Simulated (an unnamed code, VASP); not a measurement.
# ScGaN: VASP beside the unnamed code

Contents of INCAR:

```
SYSTEM = ScGaN
PREC = Accurate
ENCUT = 600
EDIFF = 1E-7
ISMEAR = 0
SIGMA = 0.1
LREAL = .False.
LASPH = .True.
NELM = 80
ALGO = Normal
ISIF = 3
LWAVE = .False.
LCHARG = .False.
GGA = PE
IBRION = 2
NSW = 100
EDIFFG = -0.01
```

KPOINTS

```
Automatic mesh
0
Gamma
  18 18 10
  0 0 0
```

File POSCAR:

```
ScGaN
1.0
    3.5198457005      0.0000000000      0.0000000000
   -1.7599228503      3.0482757940      0.0000000000
    0.0000000000      0.0000000000      5.0711152956
Sc Ga N
1 1 1
Direct
    0.6666666667      0.3333333333      0.5000000000
    0.0000000000      0.0000000000      0.0000000000
    0.3333333333      0.6666666667      0.5000000000
```

Input for the unnamed code:

```yaml
crystal:
  lattice:
    - [3.5198457005, 0.0, 0.0]
    - [-1.7599228503, 3.048275794, 0.0]
    - [0.0, 0.0, 5.0711152956]
  atoms:
    - { symbol: Sc, position: [0.6666666667, 0.3333333333, 0.5] }
    - { symbol: Ga, position: [0.0, 0.0, 0.0] }
    - { symbol: "N", position: [0.3333333333, 0.6666666667, 0.5] }
basis:
  ecutwfc: 420
kpoints:
  mp_grid: { grid: [18, 18, 10] }
hamiltonian:
  xc: pbe
scf:
  occupations: { method: gaussian, width: 0.1 }
output:
  forces: true
  stress: true
  eigenvalues: true
relax:
  adjacent_minimum: "off"
  f_tol: 0.01
  max_steps: 80
  cell: { stress_tol: 0.05 }
```

Change from the starting cell: species swapped into the HoZnSi type (P-6m2, No. 187).

Alike in both runs: task relaxation of cell and atoms; functional PBE; k mesh 18 × 18 × 10; occupations gaussian, width 0.1 eV; no spin polarisation.

```csv
,VASP,unnamed code
version,VASP 6.6.1,unnamed code
potentials or method,"VASP PAW PBE potentials, release 64 (Sc_sv, Ga_d, N)","scalar-relativistic, plane waves, PAW"
plane-wave cutoff (eV),600,420
valence electrons in the cell,29,29
```

The unnamed code gave:

| Quantity | Value |
| --- | --- |
| gap on the k mesh at the Fermi level, each at its own relaxed structure (eV) | none |
| relaxed volume (Å³/atom) | 17.76 |
| relaxed length of the cell vector where the two differ most in proportion (Å) | 4.926 |

**Question.** What did VASP give for the same quantities?

**Answer.** gap on the k mesh at the Fermi level, each at its own relaxed structure (eV): none; relaxed volume (Å³/atom): 17.76; relaxed length of the cell vector where the two differ most in proportion (Å): 4.905.

A gap of «none» marks a metal or a gap that the smearing closes.

Time and hardware:

|  | VASP | unnamed code |
| --- | --- | --- |
| wall time | not given | 5.4 min |
| run on | 1 core | 1 thread |
| processor | Intel Xeon Platinum 8375C (Ice Lake) | AMD EPYC (Zen 3) |
| launch command | `mpirun -np 1 vasp_std > vasp.out` | `dft run input.yaml --threads 1 --pin off --max-ram 2560MiB --backend cpu --events-out ev --progress --plain --runs-dir out` |

Each time is that of a single run on a shared host, so it is rough. The unnamed code's time covers its whole relaxation, of 8 steps. The unnamed code was a development build. These times show the scale of the cost.
